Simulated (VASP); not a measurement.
# YbBi (Pm-3m) in VASP: further runs

The runs below take YbBi through single point, with LDA.

All numbers are computed with VASP 6.6.1; they aren't measurements. Logs are shortened: lines on timing, memory, paths and dates and some standing lists are left out, and cuts for length are marked.

### 1 The cell of the first run

Symmetry: Pm-3m, No. 221, cubic system. The conventional cell has a = 3.842 Å, b = 3.842 Å, c = 3.842 Å, α = 90.00°, β = 90.00°, γ = 90.00°. Within 4.4 Å of Yb (site symmetry m-3m) lie 8 Bi at 3.33 Å and 6 Yb at 3.84 Å. Bi (site symmetry m-3m) has 8 Yb at 3.33 Å and 6 Bi at 3.84 Å within 4.4 Å.

### 2 Single point, LDA

Input file INCAR:

```
PREC = Accurate
ENCUT = 520
EDIFF = 1E-6
ISMEAR = 0
SIGMA = 0.05
LREAL = False
LASPH = True
NELM = 100
ALGO = Normal
ISIF = 2
LWAVE = False
LCHARG = True
GGA = CA
LELF = True
LVHAR = True
NBANDS = 26
```

Input file KPOINTS:

```
Automatic mesh
0
Gamma
  8 8 8
```

Input file POSCAR:

```
YbBi
1.0
    3.8418803815      0.0000000000      0.0000000000
    0.0000000000      3.8418803815      0.0000000000
    0.0000000000      0.0000000000      3.8418803815
Yb Bi
1 1
Direct
    0.0000000000      0.0000000000      0.0000000000
    0.5000000000      0.5000000000      0.5000000000
```

Potentials or basis: VASP PAW PBE potentials, release 64 (Yb, Bi_d).

Run with:

```
$ cat potpaw_PBE.64/Yb/POTCAR potpaw_PBE.64/Bi_d/POTCAR > POTCAR
$ mpirun -np 1 vasp_std > vasp.out
```

OUTCAR:

```text
PREC = Accurate
   ENCUT = 520
   EDIFF = 1E-6
   ISMEAR = 0
   LREAL = False
   LASPH = True
   NELM = 100
   ISIF = 2
   GGA = CA

 ion  position               nearest neighbor table
   1  0.000  0.000  0.000-   2 3.33   2 3.33   2 3.33   2 3.33   2 3.33   2 3.33   2 3.33   2 3.33

   2  0.500  0.500  0.500-   1 3.33   1 3.33   1 3.33   1 3.33   1 3.33   1 3.33   1 3.33   1 3.33

  LATTYP: Found a simple cubic cell.
 ALAT       =     3.8418803815

  Lattice vectors:

 A1 = (   3.8418803815,   0.0000000000,   0.0000000000)
 A2 = (   0.0000000000,   3.8418803815,   0.0000000000)
 A3 = (   0.0000000000,   0.0000000000,   3.8418803815)

Analysis of symmetry for initial positions (statically):
=====================================================================
 Subroutine PRICEL returns:
 Original cell was already a primitive cell.

 Routine SETGRP: Setting up the symmetry group for a
 simple cubic supercell.

 Subroutine GETGRP returns: Found 48 space group operations
 (whereof 48 operations were pure point group operations)
 out of a pool of 48 trial point group operations.

The static configuration has the point symmetry O_h .

Analysis of symmetry for dynamics (positions and initial velocities):
=====================================================================
 Subroutine PRICEL returns:
 Original cell was already a primitive cell.

 Routine SETGRP: Setting up the symmetry group for a
 simple cubic supercell.

 Subroutine GETGRP returns: Found 48 space group operations
 (whereof 48 operations were pure point group operations)
 out of a pool of 48 trial point group operations.

The dynamic configuration has the point symmetry O_h .

 Subroutine INISYM returns: Found 48 space group operations
 (whereof 48 operations are pure point group operations),
 and found     1 'primitive' translations

----------------------------------------------------------------------------------------

                                     Primitive cell

  volume of cell :      56.7063

  direct lattice vectors                    reciprocal lattice vectors
     3.841880382  0.000000000  0.000000000     0.260289208  0.000000000  0.000000000
     0.000000000  3.841880382  0.000000000     0.000000000  0.260289208  0.000000000
     0.000000000  0.000000000  3.841880382     0.000000000  0.000000000  0.260289208

  length of vectors
     3.841880382  3.841880382  3.841880382     0.260289208  0.260289208  0.260289208

  position of ions in fractional coordinates (direct lattice)
     0.000000000  0.000000000  0.000000000
     0.500000000  0.500000000  0.500000000

  ion indices of the primitive-cell ions
   primitive index   ion index
                 1           1
                 2           2

----------------------------------------------------------------------------------------

 KPOINTS: Automatic mesh

Automatic generation of k-mesh.
 Grid dimensions read from file:
 generate k-points for:    8    8    8

 Generating k-lattice:

  Cartesian coordinates                     Fractional coordinates (reciprocal lattice)
     0.032536151  0.000000000  0.000000000     0.125000000  0.000000000  0.000000000
     0.000000000  0.032536151  0.000000000     0.000000000  0.125000000  0.000000000
     0.000000000  0.000000000  0.032536151     0.000000000  0.000000000  0.125000000

  Length of vectors
     0.032536151  0.032536151  0.032536151

  Shift w.r.t. Gamma in fractional coordinates (k-lattice)
     0.000000000  0.000000000  0.000000000

 Subroutine IBZKPT returns following result:
 ===========================================

 Found     35 irreducible k-points:

 Following reciprocal coordinates:
            Coordinates               Weight
  0.000000  0.000000  0.000000      1.000000
  0.125000  0.000000  0.000000      6.000000
  0.250000  0.000000  0.000000      6.000000
  0.375000  0.000000  0.000000      6.000000
  0.500000  0.000000  0.000000      3.000000
  0.125000  0.125000  0.000000     12.000000
[... 16 lines left out ...]
  0.375000  0.375000  0.125000     24.000000
  0.500000  0.375000  0.125000     24.000000
 [... further k-points ...]
   k-points           NKPTS =     35   k-points in BZ     NKDIM =     35   number of bands    NBANDS=     26
   number of dos      NEDOS =    301   number of ions     NIONS =      2
   total plane-waves  NPLWV =  27000
   dimension x,y,z NGX =    30 NGY =   30 NGZ =   30
   dimension x,y,z NGXF=    60 NGYF=   60 NGZF=   60
   ions per type =               1   1
   NGX,Y,Z   is equivalent  to a cutoff of  12.98, 12.98, 12.98 a.u.
   NGXF,Y,Z  is equivalent  to a cutoff of  25.96, 25.96, 25.96 a.u.
 SYSTEM =  unknown system
   PREC   = accura    normal or accurate (medium, high low for compatibility)
   ISTART =      0    job   : 0-new  1-cont  2-samecut
   ICHARG =      2    charge: 1-file 2-atom 10-const
   ISPIN  =      1    spin polarized calculation?
   LNONCOLLINEAR =      F non collinear calculations
   LSORBIT =      F    spin-orbit coupling
   LASPH  =      T    aspherical Exc in radial PAW
   ENCUT  =  520.0 eV  38.22 Ry    6.18 a.u.   7.14  7.14  7.14*2*pi/ulx,y,z
   NELM   =    100;   NELMIN=  2; NELMDL= -5     # of ELM steps
   EDIFF  = 0.1E-05   stopping-criterion for ELM
   LREAL  =      F    real-space projection
   EDIFFG = 0.1E-04   stopping-criterion for IOM
   NSW    =      0    number of steps for IOM
   IBRION =     -1    ionic relax: 0-MD 1-quasi-New 2-CG
   NFREE  =      0    steps in history (QN), initial steepest desc. (CG)
   ISIF   =      2    stress and relaxation
   ISYM   =      2    0-nonsym 1-usesym 2-fastsym
   POTIM  = 0.5000    time-step for ionic-motion
   TEBEG  =    0.0;   TEEND  =   0.0 temperature during run
   PSTRESS=    0.0 pullay stress
   NELECT =      39.0000    total number of electrons
   NUPDOWN=      -1.0000    fix difference up-down
   EMIN   =  10.00;   EMAX   =-10.00  energy-range for DOS
   EFERMI =   0.00;   METHOD = LEGACY
   ISMEAR =     0;   SIGMA  =   0.05  broadening in eV -4-tet -1-fermi 0-gaus
   EFERMI_NEDOS =   21; number of points for ismear=-14 and -15
   IALGO  =     38    algorithm
   IMIX   =      4    mixing-type and parameters
     AMIX     =   0.40;   BMIX     =  1.00
     AMIX_MAG =   1.60;   BMIX_MAG =  1.00
  volume/ion in A,a.u.               =      28.35       191.34
  Fermi-wavevector in a.u.,A,eV,Ry     =   1.445060  2.730767 28.411662  2.088198
  Thomas-Fermi vector in A             =   2.563285
   LORBIT       =      0    0 simple, 1 ext, 2 COOP (PROOUT), +10 PAW based schemes
   GGA     = CA    functional components
   LHFCALC =     F    Hartree Fock is set to
   AEXX    =    0.0000 exact exchange contribution
   IVDW    =     0    specifies the selected vdW correction
   LEPSILON=     F    determine dielectric tensor
   LRPA    =     F    only Hartree local field effects (RPA)
 non-spin polarized calculation
 Gauss-broadening in eV      SIGMA  =   0.05
  energy-cutoff  :      520.00
  volume of cell :       56.71
 maximum number of plane-waves:      1568
 NGX is ok and might be reduce to    30

 number of electron      38.9999994 magnetization

 Free energy of the ion-electron system (eV)
  ---------------------------------------------------
  ext. energy  EPLUGINS =         0.00000000
  ---------------------------------------------------
  free energy    TOTEN  =       -10.20374448 eV

  energy without entropy =      -10.20203015  energy(sigma->0) =      -10.20288731

 E-fermi :   5.3972     XC(G=0): -10.9014

 val. band max:        5.3498987741   @ k =   0.3750   0.2500   0.1250
 cond. band min:       5.4202136551   @ k =   0.3750   0.0000   0.0000
 fundamental gap:      0.0703148809
 Fermi energy:         5.3972154076

 k-point     1 :       0.0000    0.0000    0.0000
  band No.  band energies     occupation
      1     -46.0176      2.00000
      2     -18.5195      2.00000
      3     -18.5195      2.00000
      4     -18.5195      2.00000
      5     -16.8537      2.00000
      6     -16.8537      2.00000
[... 18 lines left out ...]
     25      10.0482      0.00000
     26      10.0482      0.00000

 k-point     2 :       0.1250    0.0000    0.0000
  band No.  band energies     occupation
      1     -46.0170      2.00000
      2     -18.5432      2.00000
      3     -18.5204      2.00000
      4     -18.5204      2.00000
      5     -16.8532      2.00000
      6     -16.8436      2.00000
[... 18 lines left out ...]
     25      10.2393      0.00000
     26      10.2393      0.00000

 k-point     3 :       0.2500    0.0000    0.0000
  band No.  band energies     occupation
      1     -46.0157      2.00000
      2     -18.6000      2.00000
      3     -18.5228      2.00000
      4     -18.5228      2.00000
      5     -16.8520      2.00000
      6     -16.8195      2.00000
[... 18 lines left out ...]
     25      10.8001      0.00000
     26      10.8001      0.00000

 k-point     4 :       0.3750    0.0000    0.0000
  band No.  band energies     occupation
      1     -46.0144      2.00000
      2     -18.6557      2.00000
      3     -18.5252      2.00000
      4     -18.5252      2.00000
      5     -16.8509      2.00000
      6     -16.8157      2.00000
[... 18 lines left out ...]
     25      11.6945      0.00000
     26      11.7557      0.00000
[... 496 lines left out ...]
      1     -46.0116      2.00000
      2     -18.6603      2.00000
      3     -18.5858      2.00000
      4     -18.5297      2.00000
      5     -16.8412      2.00000
      6     -16.8249      2.00000
[... 18 lines left out ...]
     25      11.2626      0.00000
     26      11.7839      0.00000

 k-point    23 :       0.3750    0.3750    0.1250
  band No.  band energies     occupation
      1     -46.0109      2.00000
      2     -18.6353      2.00000
      3     -18.6292      2.00000
      4     -18.5249      2.00000
      5     -16.8453      2.00000
      6     -16.8287      2.00000
[... 18 lines left out ...]
     25      10.9716      0.00000
     26      11.6017      0.00000

 k-point    24 :       0.5000    0.3750    0.1250
  band No.  band energies     occupation
      1     -46.0104      2.00000
      2     -18.6509      2.00000
      3     -18.6291      2.00000
      4     -18.5217      2.00000
      5     -16.8484      2.00000
      6     -16.8291      2.00000
[... 18 lines left out ...]
     25      10.9016      0.00000
     26      11.4282      0.00000

 [... further k-points ...]
[... 5 lines left out ...]
  --------------------------------------------------------------------------------------
  -------------------------------------------------------------------------------------
  Total       -0.5690521     -0.5690521     -0.5690521      0.0000000      0.0000000      0.0000000
  in kB      -16.0779669    -16.0779669    -16.0779669      0.0000000      0.0000000      0.0000000
  external PRESSURE =     -16.0779669 kB  Pullay stress =       0.0000000 kB

 VOLUME and BASIS-vectors are now :
 -----------------------------------------------------------------------------
  energy-cutoff  :      520.00
  volume of cell :       56.71
      direct lattice vectors                 reciprocal lattice vectors
     3.841880382  0.000000000  0.000000000     0.260289208  0.000000000  0.000000000
     0.000000000  3.841880382  0.000000000     0.000000000  0.260289208  0.000000000
     0.000000000  0.000000000  3.841880382     0.000000000  0.000000000  0.260289208

 POSITION                                       TOTAL-FORCE (eV/Angst)
 -----------------------------------------------------------------------------------
      0.00000      0.00000      0.00000         0.000000      0.000000      0.000000
      1.92094      1.92094      1.92094         0.000000      0.000000      0.000000
 -----------------------------------------------------------------------------------
    total drift:                                0.000000      0.000000     -0.000000

  FREE ENERGIE OF THE ION-ELECTRON SYSTEM (eV)
  ---------------------------------------------------
  free  energy   TOTEN  =       -10.2037444832 eV

  energy  without entropy=      -10.2020301450  energy(sigma->0) =      -10.20288731
```

Wall time 52 s (1 thread of AMD EPYC 9R45 (Zen 5), shared host); peak memory 0.17 GiB.

What came out:

| Quantity | Value |
| --- | --- |
| Free energy | -10.2037 eV |
| Pressure | -1.6 GPa |
| Band gap on the k mesh | zero (an odd number of electrons rules out a gap without spin polarisation) |

Caveat: the PAW data sets were made with another functional, which shifts forces and pressure a little; spin-orbit coupling is left out, which moves the levels of the heavy elements. Spin polarisation is off, so any magnetic state and its effect on volume and gap are missing.

### 3 Single point, LDA, non-collinear spin, zero start, spin-orbit coupling

Input file INCAR:

```
ALGO = Normal ; EDIFF = 1E-6
ENCUT = 520 ; GGA = CA
GGA_COMPAT = F ; ISIF = 2
ISMEAR = 0 ; LASPH = T
LCHARG = T ; LMAXMIX = 6
LORBIT = 11 ; LORBMOM = T
LREAL = F ; LSORBIT = T
LVHAR = T ; LWAVE = F
MAGMOM = 0 0 0 0 0 0 ; NBANDS = 51
NELM = 150 ; PREC = Accurate
SIGMA = 0.05
```

Input file KPOINTS:

```
k-points
0
Gamma
  8 8 8
```

POSCAR is that of step 2.

Potentials or basis: VASP PAW PBE potentials, release 64 (Yb, Bi_d).

Run with:

```
$ cat potpaw_PBE.64/Yb/POTCAR potpaw_PBE.64/Bi_d/POTCAR > POTCAR
$ mpirun -np 1 vasp_ncl > vasp.out
```

Run time: 4.7 min. Hardware: 1 thread of AMD EPYC 9R45 (Zen 5), shared host; peak memory 0.33 GiB.

Results (log left out):

```
Free energy                                           : -11.9145 eV
Pressure                                              : -2.4 GPa
Net moment                                            : 0.00 μB per cell
Valence electrons inside the program's atomic spheres : Yb 22.18; Bi 12.97
```

Moments on the atoms (μB; x, y, z):
```
Yb  0.00 0.00 0.00
Bi  0.00 0.00 0.00
```

Caveat: the PAW data sets were made with another functional, which shifts forces and pressure a little.

The gap in the log of VASP goes by the Fermi energy; the results here count the filled bands.